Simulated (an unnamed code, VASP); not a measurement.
# One calculation of InP, two programs

Contents of INCAR:

```
SYSTEM = InP
ALGO     = Normal         ! electronic algorithm
EDIFF    = 1E-6           ! SCF threshold, eV
ENCUT    = 500            ! plane-wave cutoff, eV
GGA      = PE             ! functional
GGA_COMPAT= .FALSE.      
ISIF     = 2              ! what is computed and relaxed
ISMEAR   = 0              ! smearing method
LASPH    = .TRUE.         ! aspherical terms in the spheres
LCHARG   = .FALSE.        ! write CHGCAR
LREAL    = .FALSE.        ! projectors in reciprocal space
LWAVE    = .FALSE.        ! write WAVECAR
NBANDS   = 16             ! bands
NELM     = 120            ! most SCF steps
PREC     = Accurate       ! precision mode
SIGMA    = 0.02           ! smearing width, eV
```

Contents of KPOINTS:

```
k-points
0
G
  10 10 10
  0 0 0
```

File POSCAR:

```
InP
1.0
    0.0000000000      2.9799784721      2.9799784721
    2.9799784721      0.0000000000      2.9799784721
    2.9799784721      2.9799784721      0.0000000000
In P
1 1
Direct
    0.0000000000      0.0000000000      0.0000000000
    0.2500000000      0.2500000000      0.2500000000
```

Input for the unnamed code:

```yaml
crystal:
  lattice:
    - [0.0, 2.9799784721, 2.9799784721]
    - [2.9799784721, 0.0, 2.9799784721]
    - [2.9799784721, 2.9799784721, 0.0]
  atoms:
    - { symbol: In, position: [0.0, 0.0, 0.0] }
    - { symbol: P, position: [0.25, 0.25, 0.25] }
basis:
  ecutwfc: 420
kpoints:
  mp_grid: { grid: [10, 10, 10] }
  band_path:
    path:
      - [[0.0, 0.0, 0.0], [-0.5, -0.5, 0.0], [-0.375, -0.375, 0.25]]
      - [[-0.375, 0.0, 0.375], [0.0, 0.0, 0.0], [0.0, 0.0, 0.5], [-0.5, -0.25, 0.25], [-0.5, -0.5, 0.0]]
    npoints: 10
hamiltonian:
  xc: pbe
  pseudopotentials: { kind: paw, paw: { folder: soft_1 } }
scf:
  occupations: { method: gaussian, width: 0.02 }
  n_extra_bands: 7
output:
  forces: true
  stress: true
  eigenvalues: true
```

Alike in both runs: task single point; functional PBE; k mesh 10 × 10 × 10; occupations gaussian, width 0.02 eV; no spin polarisation.

|  | VASP | unnamed code |
| --- | --- | --- |
| version | VASP 6.6.1 | unnamed code |
| potentials or method | VASP PAW PBE potentials, release 64 (In_d, P) | scalar-relativistic, plane waves, PAW |
| plane-wave cutoff (eV) | 500 | 420 |
| valence electrons in the cell | 18 | 18 |

The unnamed code gave:

```
gap on the k mesh at the Fermi level (eV) : 0.44
least direct gap on the mesh (eV)         : 0.44
pressure (GPa)                            : 0.0
```

**Question.** What did VASP give for the same quantities?

**Answer.** gap on the k mesh at the Fermi level (eV): 0.44; least direct gap on the mesh (eV): 0.44; pressure (GPa): -0.1.

With one functional, cell and mesh, what is left measures potentials, basis and numerics.

Cost of the runs:

|  | unnamed code | VASP |
| --- | --- | --- |
| wall time | 2.1 s | not given |
| run on | 2 threads | 1 core |
| processor | AMD EPYC 7R13 (Zen 3) | Intel Xeon 8259CL |
| launch command | `dft run input.yaml --threads 2 --pin off --max-ram 22528MiB --backend cpu --events-out ev --progress --plain --runs-dir out` | `mpirun -np 1 vasp_std > vasp.out` |

Each time is that of a single run on a shared host, so it is rough. A run may also have computed things that aren't shown. The unnamed code was a development build.
